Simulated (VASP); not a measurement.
Crystal: PbC.

```
CELL_PARAMETERS angstrom
4.13321 0.00000 0.00000
0.00000 4.13321 0.00000
0.00000 0.00000 2.94508
ATOMIC_POSITIONS crystal
Pb 0.50000 0.50000 0.50000
C 0.00000 0.00000 0.00000
```

The cell was generated, and may not be a known phase.

```yaml
Program: VASP 6.6.1
Task: relaxation of cell and atoms
Functional: PBE
Potentials_or_basis: VASP PAW PBE potentials, release 64 (Pb_d, C)
Cutoff: 600 eV
k_mesh: 5 × 5 × 7
Occupations: gaussian, width 0.2 eV
Spin: no spin polarisation
```

At the start: pressure -8.5 GPa; volume 25.16 Å³/atom.

Question: How do energy, volume and symmetry change on relaxing?

Answer: Over 11 steps the energy falls by 568.2 meV/atom and the volume is 17.21 Å³/atom (-31.6 %); space group P4/mmm (No. 123, to 0.1 Å) before and after.

The path:
```tsv
step	energy change (eV)	largest force (eV/Å)	pressure (GPa)	volume (Å³)
1	0.0000	0.0000	-8.51	50.31
2	-0.6702	0.0000	-5.16	41.06
3	-0.8646	0.0000	0.80	36.25
4	-0.8839	0.0000	4.13	34.50
5	-1.0975	0.0000	0.24	34.94
6	-1.1226	0.0000	-0.50	35.01
7	-1.1285	0.0000	-1.00	35.09
8	-1.1348	0.0000	-0.90	35.06
9	-1.1356	0.0000	-0.96	35.07
10	-1.1354	0.0000	-0.94	35.07
11	-1.1364	0.0000	0.46	34.42
```

Final structure:
```xyz
2
Lattice="3.2078 0.0000 0.0000 0.0000 3.2078 0.0000 0.0000 0.0000 3.3449" Properties=species:S:1:pos:R:3 pbc="T T T"
Pb    1.6039    1.6039    1.6724
C     0.0000    0.0000    0.0000
```

Caveat: the volume moved by over 15 % at a fixed basis, so the end points are rough.

Run time: the PBE cell relaxation behind this (2 atoms in its input) needed 2.4 min of wall time on one MPI rank of Intel Xeon (Emerald Rapids). Launch command: `mpirun -np 1 vasp_std > vasp.out`. The host was shared with other jobs.
